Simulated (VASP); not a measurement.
# B3P3H in VASP: single point with PBE

Aim: the single point of B3P3H with PBE.

Everything below comes from runs of VASP 6.6.1. Logs are shortened: lines on timing, memory, paths and dates and some standing lists are left out, and cuts for length are marked.

## 1. The cell of the first run

The cell holds a wire or tube with vacuum around it, 14 atoms: a = 26.500 Å, b = 9.300 Å, c = 3.219 Å, α = 90.00°, β = 90.00°, γ = 90.00°.

## 2. Single point, PBE, collinear spin

INCAR reads:

```
SYSTEM = B3P3H
PREC = Accurate
ENCUT = 520
EDIFF = 1E-6
ISMEAR = 0
SIGMA = 0.05
LREAL = .False.
LASPH = .True.
NELM = 150
ALGO = Normal
ISIF = 2
LWAVE = .False.
LCHARG = .True.
ISPIN = 2
MAGMOM = 1 0 0 0 0 1 1 0 0 0 0 1 0 0
LORBIT = 11
GGA = PE
LELF = .True.
LVHAR = .True.
NBANDS = 42
```

KPOINTS reads:

```
Automatic mesh
0
Gamma
  1 1 17
  0 0 0
```

POSCAR reads:

```
B3P3H
1.0
   26.5000000000      0.0000000000      0.0000000000
    0.0000000000      9.3000000000      0.0000000000
    0.0000000000      0.0000000000      3.2185328300
B P H
6 6 2
Direct
    0.2586936875      0.5000000000      1.0000000000
    0.3638031777      0.5000000000      0.5000000000
    0.4688394987      0.5000000000      1.0000000000
    0.5738853944      0.5000000000      0.5000000000
    0.6790446898      0.5000000000      1.0000000000
    0.7841880192      0.5000000000      0.5000000000
    0.2259779823      0.5000000000      0.5000000000
    0.3291342482      0.5000000000      0.0000000000
    0.4339422652      0.5000000000      0.5000000000
    0.5389402410      0.5000000000      0.0000000000
    0.6440357056      0.5000000000      0.5000000000
    0.7495150683      0.5000000000      0.0000000000
    0.8292973883      0.5000000000      0.5000000000
    0.1727781056      0.5000000000      0.5000000000
```

Potentials or basis: VASP PAW PBE potentials, release 64 (B, P, H).

Command:

```bash
cat potpaw_PBE.64/B/POTCAR potpaw_PBE.64/P/POTCAR potpaw_PBE.64/H/POTCAR > POTCAR
mpirun -np 1 vasp_std > vasp.out
```

OUTCAR:

```text
SYSTEM = B3P3H
   PREC = Accurate
   ENCUT = 520
   EDIFF = 1E-6
   ISMEAR = 0
   LREAL = .False.
   LASPH = .True.
   NELM = 150
   ISIF = 2
   ISPIN = 2
   LORBIT = 11
   GGA = PE

 ion  position               nearest neighbor table
   1  0.259  0.500  0.000-   7 1.83   7 1.83   8 1.87
   2  0.364  0.500  0.500-   8 1.85   8 1.85   9 1.86
   3  0.469  0.500  0.000-   9 1.86   9 1.86  10 1.86
   4  0.574  0.500  0.500-  10 1.86  10 1.86  11 1.86
   5  0.679  0.500  0.000-  11 1.86  11 1.86  12 1.87
   6  0.784  0.500  0.500-  13 1.20  12 1.85  12 1.85
   7  0.226  0.500  0.500-  14 1.41   1 1.83   1 1.83
   8  0.329  0.500  0.000-   2 1.85   2 1.85   1 1.87
   9  0.434  0.500  0.500-   3 1.86   3 1.86   2 1.86
  10  0.539  0.500  0.000-   4 1.86   4 1.86   3 1.86
  11  0.644  0.500  0.500-   5 1.86   5 1.86   4 1.86
  12  0.750  0.500  0.000-   6 1.85   6 1.85   5 1.87
  13  0.829  0.500  0.500-   6 1.20
  14  0.173  0.500  0.500-   7 1.41

  LATTYP: Found a simple orthorhombic cell.
 ALAT       =     3.2185328300
 B/A-ratio  =     2.8895153448
 C/A-ratio  =     8.2335652298

  Lattice vectors:

 A1 = (   0.0000000000,   0.0000000000,  -3.2185328300)
 A2 = (   0.0000000000,   9.3000000000,   0.0000000000)
 A3 = (  26.5000000000,   0.0000000000,   0.0000000000)

Analysis of symmetry for initial positions (statically):
=====================================================================
 Subroutine PRICEL returns:
 Original cell was already a primitive cell.

 Routine SETGRP: Setting up the symmetry group for a
 simple orthorhombic supercell.

 Subroutine GETGRP returns: Found  4 space group operations
 (whereof  4 operations were pure point group operations)
 out of a pool of  8 trial point group operations.

The static configuration has the point symmetry C_2v.

Analysis of symmetry for dynamics (positions and initial velocities):
=====================================================================
 Subroutine PRICEL returns:
 Original cell was already a primitive cell.

 Routine SETGRP: Setting up the symmetry group for a
 simple orthorhombic supercell.

 Subroutine GETGRP returns: Found  4 space group operations
 (whereof  4 operations were pure point group operations)
 out of a pool of  8 trial point group operations.

The dynamic configuration has the point symmetry C_2v.

Analysis of structural, dynamic, and magnetic symmetry:
=====================================================================
 Subroutine PRICEL returns:
 Original cell was already a primitive cell.

 Routine SETGRP: Setting up the symmetry group for a
 simple orthorhombic supercell.

 Subroutine GETGRP returns: Found  4 space group operations
 (whereof  4 operations were pure point group operations)
 out of a pool of  8 trial point group operations.

The overall configuration has the point symmetry C_2v.

 Subroutine INISYM returns: Found  4 space group operations
 (whereof  4 operations are pure point group operations),
 and found     1 'primitive' translations

----------------------------------------------------------------------------------------

                                     Primitive cell

  volume of cell :     793.2074

  direct lattice vectors                    reciprocal lattice vectors
    26.500000000  0.000000000  0.000000000     0.037735849  0.000000000  0.000000000
     0.000000000  9.300000000  0.000000000     0.000000000  0.107526882  0.000000000
     0.000000000  0.000000000  3.218532830     0.000000000  0.000000000  0.310700575

  length of vectors
    26.500000000  9.300000000  3.218532830     0.037735849  0.107526882  0.310700575

  position of ions in fractional coordinates (direct lattice)
[... 82 lines left out ...]
   LNONCOLLINEAR =      F non collinear calculations
   LSORBIT =      F    spin-orbit coupling
   LASPH  =      T    aspherical Exc in radial PAW
   ENCUT  =  520.0 eV  38.22 Ry    6.18 a.u.  49.27 17.29  5.98*2*pi/ulx,y,z
   NELM   =    150;   NELMIN=  2; NELMDL= -5     # of ELM steps
   EDIFF  = 0.1E-05   stopping-criterion for ELM
   LREAL  =      F    real-space projection
   EDIFFG = 0.1E-04   stopping-criterion for IOM
   NSW    =      0    number of steps for IOM
   IBRION =     -1    ionic relax: 0-MD 1-quasi-New 2-CG
   NFREE  =      0    steps in history (QN), initial steepest desc. (CG)
   ISIF   =      2    stress and relaxation
   ISYM   =      2    0-nonsym 1-usesym 2-fastsym
   POTIM  = 0.5000    time-step for ionic-motion
   TEBEG  =    0.0;   TEEND  =   0.0 temperature during run
   PSTRESS=    0.0 pullay stress
   NELECT =      50.0000    total number of electrons
   NUPDOWN=      -1.0000    fix difference up-down
   EMIN   =  10.00;   EMAX   =-10.00  energy-range for DOS
   EFERMI =   0.00;   METHOD = LEGACY
   ISMEAR =     0;   SIGMA  =   0.05  broadening in eV -4-tet -1-fermi 0-gaus
   EFERMI_NEDOS =   21; number of points for ismear=-14 and -15
   IALGO  =     38    algorithm
   IMIX   =      4    mixing-type and parameters
     AMIX     =   0.40;   BMIX     =  1.00
     AMIX_MAG =   1.60;   BMIX_MAG =  1.00
  volume/ion in A,a.u.               =      56.66       382.34
  Fermi-wavevector in a.u.,A,eV,Ry     =   0.651532  1.231217  5.775595  0.424494
  Thomas-Fermi vector in A             =   1.721162
   LORBIT       =     11    0 simple, 1 ext, 2 COOP (PROOUT), +10 PAW based schemes
   GGA     = PE    functional components
   LHFCALC =     F    Hartree Fock is set to
   AEXX    =    0.0000 exact exchange contribution
   IVDW    =     0    specifies the selected vdW correction
   LEPSILON=     F    determine dielectric tensor
   LRPA    =     F    only Hartree local field effects (RPA)
 spin polarized calculation
 Gauss-broadening in eV      SIGMA  =   0.05
  energy-cutoff  :      520.00
  volume of cell :      793.21
 maximum number of plane-waves:     21452
 NGX is ok and might be reduce to   200

 number of electron      49.9999992 magnetization       0.0000101

 Free energy of the ion-electron system (eV)
  ---------------------------------------------------
  ext. energy  EPLUGINS =         0.00000000
  ---------------------------------------------------
  free energy    TOTEN  =       -79.30998283 eV

  energy without entropy =      -79.30998283  energy(sigma->0) =      -79.30998283

 E-fermi :  -2.6296     XC(G=0):  -3.2203

 val. band max:       -2.8733505544   @ k =   0.0000   0.0000   0.3529
 cond. band min:      -1.6960036126   @ k =   0.0000   0.0000   0.3529
 fundamental gap:      1.1773469418
 Fermi energy:        -2.6295953402

 spin component 1

 k-point     1 :       0.0000    0.0000    0.0000
  band No.  band energies     occupation
      1     -16.3206      1.00000
      2     -16.0849      1.00000
      3     -15.6713      1.00000
      4     -15.1203      1.00000
      5     -14.4831      1.00000
      6     -13.8826      1.00000
[... 349 lines left out ...]
     36       2.3452      0.00000
     37       2.5730      0.00000
 Fermi energy:        -2.6295953402

 spin component 2

 k-point     1 :       0.0000    0.0000    0.0000
  band No.  band energies     occupation
      1     -16.3206      1.00000
      2     -16.0849      1.00000
      3     -15.6713      1.00000
      4     -15.1203      1.00000
      5     -14.4831      1.00000
      6     -13.8826      1.00000
[... 349 lines left out ...]
     36       2.3452      0.00000
     37       2.5730      0.00000
 [bands above 37 left out]

------------------------ aborting loop because EDIFF is reached ----------------------------------------

  FORCE on cell =-STRESS in cart. coord.  units (eV):
  Direction    XX          YY          ZZ          XY          YZ          ZX
  --------------------------------------------------------------------------------------
  -------------------------------------------------------------------------------------
  Total       -0.3634102     -0.0230997     -0.3315025      0.0000000      0.0000000      0.0000000
  in kB       -0.7340420     -0.0466584     -0.6695926      0.0000000      0.0000000      0.0000000
  external PRESSURE =      -0.4834310 kB  Pullay stress =       0.0000000 kB

 VOLUME and BASIS-vectors are now :
 -----------------------------------------------------------------------------
  energy-cutoff  :      520.00
  volume of cell :      793.21
      direct lattice vectors                 reciprocal lattice vectors
    26.500000000  0.000000000  0.000000000     0.037735849  0.000000000  0.000000000
     0.000000000  9.300000000  0.000000000     0.000000000  0.107526882  0.000000000
     0.000000000  0.000000000  3.218532830     0.000000000  0.000000000  0.310700575

 POSITION                                       TOTAL-FORCE (eV/Angst)
 -----------------------------------------------------------------------------------
      6.85538      4.65000      0.00000         0.000954      0.000000      0.000000
      9.64078      4.65000      1.60927         0.000816      0.000000      0.000000
     12.42425      4.65000      0.00000        -0.000905      0.000000      0.000000
     15.20796      4.65000      1.60927        -0.000514      0.000000      0.000000
     17.99468      4.65000      0.00000         0.003325      0.000000      0.000000
     20.78098      4.65000      1.60927        -0.019980      0.000000      0.000000
      5.98842      4.65000      1.60927        -0.022456      0.000000      0.000000
      8.72206      4.65000      0.00000        -0.002888      0.000000      0.000000
     11.49947      4.65000      1.60927        -0.000325      0.000000      0.000000
     14.28192      4.65000      0.00000         0.000650      0.000000      0.000000
     17.06695      4.65000      1.60927        -0.000579      0.000000      0.000000
     19.86215      4.65000      0.00000        -0.004263      0.000000      0.000000
     21.97638      4.65000      1.60927         0.007394      0.000000      0.000000
      4.57862      4.65000      1.60927         0.038771      0.000000      0.000000
 -----------------------------------------------------------------------------------
    total drift:                                0.000147     -0.000000      0.000001

  FREE ENERGIE OF THE ION-ELECTRON SYSTEM (eV)
  ---------------------------------------------------
  free  energy   TOTEN  =       -79.3099828256 eV

  energy  without entropy=      -79.3099828256  energy(sigma->0) =      -79.30998283

 total charge

# of ion       s       p       d       tot
------------------------------------------
    1        0.697   1.263   0.000   1.960
    2        0.697   1.245   0.000   1.942
    3        0.697   1.243   0.000   1.941
    4        0.698   1.242   0.000   1.939
    5        0.699   1.235   0.000   1.934
    6        0.721   1.216   0.000   1.937
    7        0.979   1.651   0.000   2.630
    8        0.988   1.624   0.000   2.612
    9        0.990   1.622   0.000   2.612
   10        0.990   1.621   0.000   2.611
   11        0.991   1.621   0.000   2.612
   12        0.993   1.628   0.000   2.620
   13        0.605   0.022   0.000   0.627
   14        0.563   0.024   0.000   0.587
--------------------------------------------------
tot         11.308  17.256   0.000  28.564

 magnetization (x)

# of ion       s       p       d       tot
------------------------------------------
    1       -0.000   0.000   0.000   0.000
    2        0.000  -0.000   0.000  -0.000
    3        0.000  -0.000   0.000  -0.000
    4        0.000  -0.000   0.000  -0.000
    5        0.000   0.000   0.000   0.000
    6        0.000   0.000   0.000   0.000
    7       -0.000   0.000   0.000   0.000
    8        0.000   0.000   0.000   0.000
    9        0.000  -0.000   0.000   0.000
   10        0.000  -0.000   0.000  -0.000
   11        0.000  -0.000   0.000  -0.000
   12        0.000  -0.000   0.000  -0.000
   13       -0.000   0.000   0.000  -0.000
   14       -0.000   0.000   0.000  -0.000
--------------------------------------------------
tot         -0.000   0.000   0.000   0.000
```

It took 28 min on 1 thread of AMD EPYC 9755, shared host; peak memory 1.2 GiB.

Results:

```
Free energy                                           : -79.3100 eV
Largest force                                         : 0.039 eV/Å
Band gap on the k mesh                                : 1.18 eV
Net moment                                            : 0.00 μB per cell
Valence electrons inside the program's atomic spheres : B 1.96, 1.94, 1.93 (each value once); P 2.63, 2.61, 2.62 (each value once); H 0.63, 0.59
```

Forces on the atoms (eV/Å):
```
B    0.001  0.000  0.000
B    0.001  0.000  0.000
B   -0.001  0.000  0.000
B   -0.001  0.000  0.000
B    0.003  0.000  0.000
B   -0.020  0.000  0.000
P   -0.022  0.000  0.000
P   -0.003  0.000  0.000
P    0.000  0.000  0.000
P    0.001  0.000  0.000
P   -0.001  0.000  0.000
P   -0.004  0.000  0.000
H    0.007  0.000  0.000
H    0.039  0.000  0.000
```
